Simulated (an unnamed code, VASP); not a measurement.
**AlAs: VASP beside the unnamed code**

```
Al As
1.0
     0.00000    2.82093    2.82093
     2.82093    0.00000    2.82093
     2.82093    2.82093    0.00000
Al As
1 1
Direct
  0.00000 0.00000 0.00000
  0.75000 0.75000 0.75000
```

Change from the starting cell: volume scaled by 0.99, crystal datasets.

Alike in both runs: task electric field gradients; functional PBEsol; k mesh 10 × 10 × 10; occupations fermi-dirac, width 0.05 eV; no spin polarisation.

|  | VASP | unnamed code |
| --- | --- | --- |
| version | VASP 6.6.1 | unnamed code |
| potentials or method | VASP PAW PBE potentials, release 64 (Al, As), cutoff 400 eV | all-electron PAW with datasets made for the crystal, scalar-relativistic |

VASP gave:

| Item | Value |
| --- | --- |
| pressure (GPa) | 1.6 |

**Question.** Estimate the unnamed code's values.

**Answer.** Pressure (GPa): 1.3.

VASP's potentials were made for PBE, not for PBEsol. The unnamed code ran all-electron here, and VASP with PAW potentials.

Cost of the runs:

|  | VASP | unnamed code |
| --- | --- | --- |
| wall time | not given | 6.1 s |
| run on | 1 core | 1 thread |
| processor | Intel Xeon 6975P-C (Granite Rapids) | Arm Neoverse V1 |
| launch command | `mpirun -np 1 vasp_std > vasp.out` | `dft run input.yaml --threads 1 --pin off --max-ram 3072MiB --backend cpu --events-out ev --progress --plain --runs-dir out` |

Each time is that of a single run on a shared host, so it is rough. A time includes anything else that the run computed. The unnamed code was a development build.
